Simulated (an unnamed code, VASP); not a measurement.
# MgO in VASP and in the unnamed code

```xyz
2
Lattice="3.2990 0.0000 0.0000 -1.6495 2.8570 0.0000 0.0000 0.0000 28.0000" Properties=species:S:1:pos:R:3 pbc="T T T"
Mg    0.0000    1.9047   14.2855
O     1.6495    0.9523   13.7145
```

Alike in both runs: task single point; functional PBE; dispersion D3(BJ); k mesh 9 × 9 × 1; occupations gaussian, width 0.02 eV; no spin polarisation.

```csv
,VASP,unnamed code
version,VASP 6.6.1,unnamed code
potentials or method,"VASP PAW PBE potentials, release 64 (Mg, O)","scalar-relativistic, plane waves, PAW"
plane-wave cutoff (eV),520,420
valence electrons in the cell,8,16
```

|  | VASP | unnamed code | unnamed code less VASP |
| --- | --- | --- | --- |
| gap on the k mesh at the Fermi level (eV) | 1.67 | 1.69 | +0.018 |
| least direct gap on the mesh (eV) | 1.67 | 1.69 | +0.018 |
| rms of the force components (eV/Å) | 1.592 | 1.572 | -0.0203 |

Atom by atom the forces differ by 0.020 eV/Å (rms over components). VASP's potentials hold 8 valence electrons a cell and the unnamed code's 16, so a difference there can come from the potentials and not from the codes. The unnamed code's warnings: xc potential rough in thin density.

Time and hardware:

|  | VASP | unnamed code |
| --- | --- | --- |
| wall time | not given | 8.1 s |
| run on | 1 core | 1 thread |
| processor | Intel Xeon 8259CL | Arm Neoverse N1 |
| launch command | `mpirun -np 1 vasp_std > vasp.out` | `dft run input.yaml --threads 1 --pin off --max-ram 3072MiB --backend cpu --events-out ev --progress --plain --runs-dir out` |

Each time is that of a single run on a shared host, so it is rough. A run may also have computed things that aren't shown. The unnamed code was a development build. These times show the scale of the cost.
